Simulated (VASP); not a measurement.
# Ni2TeO2 (Immm) in VASP: further runs

The runs below take Ni2TeO2 through single point, with PBE.

Everything below comes from runs of VASP 6.6.1. Logs are shortened: lines on timing, memory, paths and dates and some standing lists are left out, and cuts for length are marked.

**1. The cell of the first run**

The structure is orthorhombic, space group Immm (No. 71). Conventional cell: a = 3.486 Å, b = 3.573 Å, c = 11.104 Å, α = 90.00°, β = 90.00°, γ = 90.00°. Ni (site symmetry mm2) has 4 O at 1.84 to 2.17 Å within 2.4 Å. Te (site symmetry mmm) has 4 Ni at 2.59 Å and 10 O at 3.21 to 3.42 Å and 4 Te at 3.49 to 3.57 Å within 3.6 Å. Within 2.4 Å of O (site symmetry mm2) lie 4 Ni at 1.84 to 2.17 Å.

**2. Single point, PBE**

Input file INCAR:

```
PREC     = Accurate       # precision mode
ENCUT    = 520            # plane-wave cutoff, eV
EDIFF    = 1E-7           # SCF threshold, eV
ISMEAR   = 0              # smearing method
SIGMA    = 0.1            # smearing width, eV
LREAL    = False          # projectors in reciprocal space
LASPH    = True           # aspherical terms in the spheres
NELM     = 80             # most SCF steps
ALGO     = Normal         # electronic algorithm
ISIF     = 2              # what is computed and relaxed
LWAVE    = False          # write WAVECAR
LCHARG   = True           # write CHGCAR
GGA      = PE             # functional
LELF     = True           # ELF
LVHAR    = True         
NBANDS   = 27             # bands
```

Input file KPOINTS:

```
Automatic mesh
0
Gamma
  12 12 12
```

Input file POSCAR:

```
Ni2TeO2
1.0
   -1.7427659497      1.7866980658      5.5518701842
    1.7427659497     -1.7866980658      5.5518701842
    1.7427659497      1.7866980658     -5.5518701842
Ni Te O
2 1 2
Direct
    0.8271949331      0.3271949331      0.5000000000
    0.1728050669      0.6728050669      0.5000000000
    0.0000000000      0.0000000000      0.0000000000
    0.2893191548      0.2893191548      0.0000000000
    0.7106808452      0.7106808452      0.0000000000
```

Potentials or basis: VASP PAW PBE potentials, release 64 (Ni, Te, O).

The run is started by

```sh
$ cat potpaw_PBE.64/Ni/POTCAR potpaw_PBE.64/Te/POTCAR potpaw_PBE.64/O/POTCAR > POTCAR
$ mpirun -np 1 vasp_std > vasp.out
```

OUTCAR:

```text
PREC = Accurate
   ENCUT = 520
   EDIFF = 1E-7
   ISMEAR = 0
   LREAL = False
   LASPH = True
   NELM = 80
   ISIF = 2
   GGA = PE

 ion  position               nearest neighbor table
   1  0.827  0.327  0.500-   4 1.84   4 1.84   5 2.17   5 2.17   3 2.59   3 2.59   2 3.03   2 3.03
                             2 3.03   2 3.03
   2  0.173  0.673  0.500-   5 1.84   5 1.84   4 2.17   4 2.17   3 2.59   3 2.59   1 3.03   1 3.03
                             1 3.03   1 3.03
   3  0.000  0.000  0.000-   2 2.59   1 2.59   2 2.59   1 2.59
   4  0.289  0.289  0.000-   1 1.84   1 1.84   2 2.17   2 2.17
   5  0.711  0.711  0.000-   2 1.84   2 1.84   1 2.17   1 2.17

  LATTYP: Found a body centered orthorhombic cell.
 ALAT       =     3.4855318994
 B/A-ratio  =     1.0252082709
 C/A-ratio  =     3.1856659726

  Lattice vectors:

 A1 = (  -1.7427659497,   1.7866980658,   5.5518701842)
 A2 = (   1.7427659497,  -1.7866980658,   5.5518701842)
 A3 = (   1.7427659497,   1.7866980658,  -5.5518701842)

Analysis of symmetry for initial positions (statically):
=====================================================================
 Subroutine PRICEL returns:
 Original cell was already a primitive cell.

 Routine SETGRP: Setting up the symmetry group for a
 body centered orthorhombic supercell.

 Subroutine GETGRP returns: Found  8 space group operations
 (whereof  8 operations were pure point group operations)
 out of a pool of  8 trial point group operations.

The static configuration has the point symmetry D_2h.

Analysis of symmetry for dynamics (positions and initial velocities):
=====================================================================
 Subroutine PRICEL returns:
 Original cell was already a primitive cell.

 Routine SETGRP: Setting up the symmetry group for a
 body centered orthorhombic supercell.

 Subroutine GETGRP returns: Found  8 space group operations
 (whereof  8 operations were pure point group operations)
 out of a pool of  8 trial point group operations.

The dynamic configuration has the point symmetry D_2h.

 Subroutine INISYM returns: Found  8 space group operations
 (whereof  8 operations are pure point group operations),
 and found     1 'primitive' translations

----------------------------------------------------------------------------------------

[... 98 lines left out ...]
   EDIFF  = 0.1E-06   stopping-criterion for ELM
   LREAL  =      F    real-space projection
   EDIFFG = 0.1E-05   stopping-criterion for IOM
   NSW    =      0    number of steps for IOM
   IBRION =     -1    ionic relax: 0-MD 1-quasi-New 2-CG
   NFREE  =      0    steps in history (QN), initial steepest desc. (CG)
   ISIF   =      2    stress and relaxation
   ISYM   =      2    0-nonsym 1-usesym 2-fastsym
   POTIM  = 0.5000    time-step for ionic-motion
   TEBEG  =    0.0;   TEEND  =   0.0 temperature during run
   PSTRESS=    0.0 pullay stress
   NELECT =      38.0000    total number of electrons
   NUPDOWN=      -1.0000    fix difference up-down
   EMIN   =  10.00;   EMAX   =-10.00  energy-range for DOS
   EFERMI =   0.00;   METHOD = LEGACY
   ISMEAR =     0;   SIGMA  =   0.10  broadening in eV -4-tet -1-fermi 0-gaus
   EFERMI_NEDOS =   21; number of points for ismear=-14 and -15
   IALGO  =     38    algorithm
   IMIX   =      4    mixing-type and parameters
     AMIX     =   0.40;   BMIX     =  1.00
     AMIX_MAG =   1.60;   BMIX_MAG =  1.00
  volume/ion in A,a.u.               =      13.83        93.33
  Fermi-wavevector in a.u.,A,eV,Ry     =   1.340930  2.533991 24.464553  1.798094
  Thomas-Fermi vector in A             =   2.469204
   LORBIT       =      0    0 simple, 1 ext, 2 COOP (PROOUT), +10 PAW based schemes
   GGA     = PE    functional components
   LHFCALC =     F    Hartree Fock is set to
   AEXX    =    0.0000 exact exchange contribution
   IVDW    =     0    specifies the selected vdW correction
   LEPSILON=     F    determine dielectric tensor
   LRPA    =     F    only Hartree local field effects (RPA)
 non-spin polarized calculation
 Gauss-broadening in eV      SIGMA  =   0.10
  energy-cutoff  :      520.00
  volume of cell :       69.15
 maximum number of plane-waves:      1901
 NGX is ok and might be reduce to    48
   NGX = 23   NGY = 23   NGZ = 23

 number of electron      37.9999999 magnetization

 Free energy of the ion-electron system (eV)
  ---------------------------------------------------
  ext. energy  EPLUGINS =         0.00000000
  ---------------------------------------------------
  free energy    TOTEN  =       -26.49066096 eV

  energy without entropy =      -26.47876636  energy(sigma->0) =      -26.48471366

 E-fermi :   6.5930     XC(G=0): -11.0403

 val. band max:        6.5926197399   @ k =  -0.0833  -0.1667   0.0833
 cond. band min:       6.6071555004   @ k =  -0.0833   0.4167   0.0833
 fundamental gap:      0.0145357606
 Fermi energy:         6.5929885054

 k-point     1 :       0.0000    0.0000    0.0000
  band No.  band energies     occupation
      1     -12.7530      2.00000
      2     -11.3179      2.00000
      3      -5.6111      2.00000
      4       0.4047      2.00000
      5       0.5781      2.00000
      6       1.5493      2.00000
[... 709 lines left out ...]
     26      14.8034      0.00000
     27      15.8227      0.00000

 [... further k-points ...]

------------------------ aborting loop because EDIFF is reached ----------------------------------------

  FORCE on cell =-STRESS in cart. coord.  units (eV):
  Direction    XX          YY          ZZ          XY          YZ          ZX
  --------------------------------------------------------------------------------------
  -------------------------------------------------------------------------------------
  Total       -0.0134701      0.2819919     -0.0527567      0.0000000      0.0000000      0.0000000
  in kB       -0.3120991      6.5336771     -1.2223583      0.0000000      0.0000000      0.0000000
  external PRESSURE =       1.6664065 kB  Pullay stress =       0.0000000 kB

 VOLUME and BASIS-vectors are now :
 -----------------------------------------------------------------------------
  energy-cutoff  :      520.00
  volume of cell :       69.15
      direct lattice vectors                 reciprocal lattice vectors
    -1.742765950  1.786698066  5.551870184     0.000000000  0.279845828  0.090059743
     1.742765950 -1.786698066  5.551870184     0.286900258  0.000000000  0.090059743
     1.742765950  1.786698066 -5.551870184     0.286900258  0.279845828  0.000000000

 POSITION                                       TOTAL-FORCE (eV/Angst)
 -----------------------------------------------------------------------------------
      0.00000      1.78670      3.63309         0.000000      0.000000      0.000982
      1.74277     -0.00000      1.91878        -0.000000     -0.000000     -0.000982
      0.00000      0.00000      0.00000        -0.000000      0.000000      0.000000
      0.00000      0.00000      3.21252         0.000000     -0.000000     -0.004878
      0.00000      0.00000      7.89122        -0.000000      0.000000      0.004878
 -----------------------------------------------------------------------------------
    total drift:                               -0.000000      0.000000     -0.000000

  FREE ENERGIE OF THE ION-ELECTRON SYSTEM (eV)
  ---------------------------------------------------
  free  energy   TOTEN  =       -26.4906609598 eV

  energy  without entropy=      -26.4787663573  energy(sigma->0) =      -26.48471366
```

OSZICAR:

```text
N       E                     dE             d eps       ncg     rms          rms(c)
DAV:   1     0.313706945156E+03    0.31371E+03   -0.17457E+04 15136   0.157E+03
DAV:   2     0.739110734035E+01   -0.30632E+03   -0.28831E+03 15767   0.356E+02
DAV:   3    -0.322387075540E+02   -0.39630E+02   -0.38488E+02 17320   0.140E+02
DAV:   4    -0.335174805025E+02   -0.12788E+01   -0.12723E+01 17962   0.259E+01
DAV:   5    -0.335428418597E+02   -0.25361E-01   -0.25352E-01 17817   0.372E+00    0.247E+01
DAV:   6    -0.375829058376E+02   -0.40401E+01   -0.65486E+01 19408   0.140E+02    0.381E+01
DAV:   7    -0.262710856970E+02    0.11312E+02   -0.24257E+01 18655   0.113E+02    0.690E+00
DAV:   8    -0.265095604773E+02   -0.23847E+00   -0.48706E+00 16705   0.128E+01    0.372E+00
DAV:   9    -0.264948280534E+02    0.14732E-01   -0.11246E-01 22929   0.476E+00    0.137E+00
DAV:  10    -0.264916946965E+02    0.31334E-02   -0.20815E-02 16815   0.119E+00    0.117E+00
DAV:  11    -0.264921778270E+02   -0.48313E-03   -0.15018E-02 20617   0.176E+00    0.323E-01
DAV:  12    -0.264905936066E+02    0.15842E-02   -0.37749E-03 23075   0.972E-01    0.746E-02
DAV:  13    -0.264906537506E+02   -0.60144E-04   -0.65982E-04 16245   0.172E-01    0.328E-02
DAV:  14    -0.264906685660E+02   -0.14815E-04   -0.61070E-05 18037   0.574E-02    0.379E-02
DAV:  15    -0.264906634578E+02    0.51082E-05   -0.16750E-05 21056   0.424E-02    0.155E-02
DAV:  16    -0.264906607547E+02    0.27031E-05   -0.11347E-05 24416   0.551E-02    0.279E-03
DAV:  17    -0.264906610035E+02   -0.24881E-06   -0.22816E-06 16209   0.114E-02    0.243E-03
DAV:  18    -0.264906609598E+02    0.43732E-07   -0.38185E-07 15790   0.475E-03
   1 F= -.26490661E+02 E0= -.26484714E+02  d E =-.118946E-01
```

Run time: 39 min. Hardware: 1 thread of Intel Xeon 8259CL, shared host; peak memory 0.71 GiB.

What came out:

- Free energy: -26.4907 eV
- Pressure: 0.2 GPa
- Largest force: 0.005 eV/Å
- Band gap on the k mesh: zero (bands 19 and 20 overlap by 0.52 eV)

Forces in eV/Å, atoms in the order of the input:
```
Ni   0.000  0.000  0.001
Ni   0.000  0.000 -0.001
Te   0.000  0.000  0.000
O    0.000  0.000 -0.005
O    0.000  0.000  0.005
```

Caveat: spin-orbit coupling is left out, which moves the levels of the heavy elements; the run has no spin polarisation; semilocal functionals often make such compounds metallic where correlation or magnetic order opens a gap, which also shifts bond lengths.

**3. Single point, PBE (14.24 Å³/atom)**

This run uses another cell than the first one, of 14.24 Å³/atom.

Input file INCAR:

```
SYSTEM = Ni2TeO2
PREC     = Accurate       ! precision mode
ENCUT    = 520            ! plane-wave cutoff, eV
EDIFF    = 1E-6           ! SCF threshold, eV
ISMEAR   = 0              ! smearing method
SIGMA    = 0.1            ! smearing width, eV
LREAL    = .FALSE.        ! projectors in reciprocal space
LASPH    = .TRUE.         ! aspherical terms in the spheres
NELM     = 80             ! most SCF steps
ALGO     = Normal         ! electronic algorithm
ISIF     = 2              ! what is computed and relaxed
LWAVE    = .FALSE.        ! write WAVECAR
LCHARG   = .TRUE.         ! write CHGCAR
GGA      = PE             ! functional
LELF     = .TRUE.         ! ELF
LVHAR    = .TRUE.       
NBANDS   = 27             ! bands
```

Input file KPOINTS:

```
regular mesh
0
G
  12 12 12
  0 0 0
```

Input file POSCAR:

```
Ni2TeO2
1.0
   -1.7631218202      1.7952900491      5.6253534729
    1.7631218202     -1.7952900491      5.6253534729
    1.7631218202      1.7952900491     -5.6253534729
Ni Te O
2 1 2
Direct
    0.8264614972      0.3264614972      0.5000000000
    0.1735385028      0.6735385028      0.5000000000
    0.0000000000      0.0000000000      0.0000000000
    0.2884300763      0.2884300763      0.0000000000
    0.7115699237      0.7115699237      0.0000000000
```

Potentials or basis: VASP PAW PBE potentials, release 64 (Ni, Te, O).

The run is started by

```sh
$ cat potpaw_PBE.64/Ni/POTCAR potpaw_PBE.64/Te/POTCAR potpaw_PBE.64/O/POTCAR > POTCAR
$ mpirun -np 1 vasp_std > vasp.out
```

OUTCAR:

```text
SYSTEM = Ni2TeO2
   PREC = Accurate
   ENCUT = 520
   EDIFF = 1E-6
   ISMEAR = 0
   LREAL = .FALSE.
   LASPH = .TRUE.
   NELM = 80
   ISIF = 2
   GGA = PE

 ion  position               nearest neighbor table
   1  0.826  0.326  0.500-   4 1.85   4 1.85   5 2.19   5 2.19   3 2.63   3 2.63   2 3.05   2 3.05
                             2 3.05   2 3.05
   2  0.174  0.674  0.500-   5 1.85   5 1.85   4 2.19   4 2.19   3 2.63   3 2.63   1 3.05   1 3.05
                             1 3.05   1 3.05
   3  0.000  0.000  0.000-   2 2.63   1 2.63   2 2.63   1 2.63
   4  0.288  0.288  0.000-   1 1.85   1 1.85   2 2.19   2 2.19
   5  0.712  0.712  0.000-   2 1.85   2 1.85   1 2.19   1 2.19

  LATTYP: Found a body centered orthorhombic cell.
 ALAT       =     3.5262436404
 B/A-ratio  =     1.0182450404
 C/A-ratio  =     3.1905642642

  Lattice vectors:

 A1 = (  -1.7631218202,   1.7952900491,   5.6253534729)
 A2 = (   1.7631218202,  -1.7952900491,   5.6253534729)
 A3 = (   1.7631218202,   1.7952900491,  -5.6253534729)

Analysis of symmetry for initial positions (statically):
=====================================================================
 Subroutine PRICEL returns:
[... 182 lines left out ...]
 fundamental gap:      0.0083671027
 Fermi energy:         6.2215741161

 k-point     1 :       0.0000    0.0000    0.0000
  band No.  band energies     occupation
      1     -12.9750      2.00000
      2     -11.5940      2.00000
      3      -5.8350      2.00000
      4       0.2187      2.00000
      5       0.3435      2.00000
      6       1.2818      2.00000
[... 709 lines left out ...]
     26      14.3046      0.00000
     27      15.2908      0.00000

 [... further k-points ...]

------------------------ aborting loop because EDIFF is reached ----------------------------------------

  FORCE on cell =-STRESS in cart. coord.  units (eV):
  Direction    XX          YY          ZZ          XY          YZ          ZX
  --------------------------------------------------------------------------------------
  -------------------------------------------------------------------------------------
  Total       -1.4643459     -1.2118843     -1.5030142      0.0000000      0.0000000      0.0000000
  in kB      -32.9402960    -27.2612021    -33.8101349      0.0000000      0.0000000      0.0000000
  external PRESSURE =     -31.3372110 kB  Pullay stress =       0.0000000 kB

 VOLUME and BASIS-vectors are now :
 -----------------------------------------------------------------------------
  energy-cutoff  :      520.00
  volume of cell :       71.22
      direct lattice vectors                 reciprocal lattice vectors
    -1.763121820  1.795290049  5.625353473     0.000000000  0.278506529  0.088883303
     1.763121820 -1.795290049  5.625353473     0.283587892  0.000000000  0.088883303
     1.763121820  1.795290049 -5.625353473     0.283587892  0.278506529  0.000000000

 POSITION                                       TOTAL-FORCE (eV/Angst)
 -----------------------------------------------------------------------------------
      0.00000      1.79529      3.67292        -0.000000      0.000000     -0.004377
      1.76312      0.00000      1.95243         0.000000      0.000000      0.004377
      0.00000      0.00000      0.00000         0.000000     -0.000000      0.000000
      0.00000      0.00000      3.24504        -0.000000      0.000000      0.003601
      0.00000      0.00000      8.00566         0.000000     -0.000000     -0.003601
 -----------------------------------------------------------------------------------
    total drift:                                0.000000     -0.000000      0.000000

  FREE ENERGIE OF THE ION-ELECTRON SYSTEM (eV)
  ---------------------------------------------------
  free  energy   TOTEN  =       -26.4709441554 eV

  energy  without entropy=      -26.4586601039  energy(sigma->0) =      -26.46480213
```

OSZICAR:

```text
N       E                     dE             d eps       ncg     rms          rms(c)
DAV:   1     0.313618431381E+03    0.31362E+03   -0.17397E+04 15128   0.156E+03
DAV:   2     0.794291903863E+01   -0.30568E+03   -0.28799E+03 15878   0.354E+02
DAV:   3    -0.322286249374E+02   -0.40172E+02   -0.39003E+02 17213   0.139E+02
DAV:   4    -0.335454500075E+02   -0.13168E+01   -0.13100E+01 17988   0.262E+01
DAV:   5    -0.335716869862E+02   -0.26237E-01   -0.26226E-01 17679   0.378E+00    0.244E+01
DAV:   6    -0.381935235866E+02   -0.46218E+01   -0.67125E+01 19497   0.140E+02    0.388E+01
DAV:   7    -0.262628897732E+02    0.11931E+02   -0.24410E+01 18670   0.111E+02    0.667E+00
DAV:   8    -0.264896222577E+02   -0.22673E+00   -0.49931E+00 16828   0.135E+01    0.365E+00
DAV:   9    -0.264753497188E+02    0.14273E-01   -0.12348E-01 22923   0.549E+00    0.139E+00
DAV:  10    -0.264716021121E+02    0.37476E-02   -0.21805E-02 17882   0.151E+00    0.108E+00
DAV:  11    -0.264717146106E+02   -0.11250E-03   -0.10093E-02 19437   0.144E+00    0.282E-01
DAV:  12    -0.264709229726E+02    0.79164E-03   -0.22303E-03 23273   0.100E+00    0.729E-02
DAV:  13    -0.264709345260E+02   -0.11553E-04   -0.44783E-04 22469   0.238E-01    0.362E-02
DAV:  14    -0.264709505673E+02   -0.16041E-04   -0.48828E-05 16965   0.529E-02    0.254E-02
DAV:  15    -0.264709431666E+02    0.74007E-05   -0.19985E-05 17303   0.556E-02    0.821E-03
DAV:  16    -0.264709441554E+02   -0.98881E-06   -0.34445E-06 16746   0.109E-02
   1 F= -.26470944E+02 E0= -.26464802E+02  d E =-.122841E-01
```

stdout:

```text
POSCAR found type information on POSCAR NiTeO
 POSCAR found :  3 types and       5 ions
 scaLAPACK will be used
 LDA part: xc-table for (Slater+PW92), standard interpolation
 POSCAR, INCAR and KPOINTS ok, starting setup
 FFT: planning ... GRIDC
 FFT: planning ... GRID_SOFT
 FFT: planning ... GRID
 WAVECAR not read
 entering main loop
```

It took 39 min on 1 thread of Intel Xeon 8259CL, shared host; peak memory 0.71 GiB.

What came out:

```
Free energy            : -26.4709 eV
Pressure               : -3.1 GPa
Largest force          : 0.004 eV/Å
Band gap on the k mesh : zero (bands 19 and 20 overlap by 0.50 eV)
```

Forces in eV/Å, atoms in the order of the input:
```
Ni   0.000  0.000 -0.004
Ni   0.000  0.000  0.004
Te   0.000  0.000  0.000
O    0.000  0.000  0.004
O    0.000  0.000 -0.004
```

Stress tensor (GPa, compression positive):
```
-3.29  0.00  0.00
 0.00 -2.73  0.00
 0.00  0.00 -3.38
```

Levels at points of the mesh, in eV from the Fermi level:
```
           k point  band 17  band 18  band 19  band 20  band 21  band 22
(0.00, 0.00, 0.00)    -0.94    -0.90     0.19     0.59     1.19     1.39
(0.50, 0.00, 0.00)    -0.46    -0.27     0.12     0.48     1.22     2.11
(0.00, 0.50, 0.00)    -0.95    -0.90    -0.72    -0.08     1.23     1.52
(0.50, 0.50, 0.00)    -0.98    -0.60    -0.50     0.70     1.19     1.45
(0.50, 0.50, 0.50)    -1.01    -0.73    -0.47     0.67     1.29     1.97
```

Caveat: the cell stands under tension; spin-orbit coupling is left out, which moves the levels of the heavy elements; the run has no spin polarisation; semilocal functionals often make such compounds metallic where correlation or magnetic order opens a gap, which also shifts bond lengths. With open d or f shells a metallic result of PBE can be an artefact of self-interaction; +U or a hybrid may open a gap.
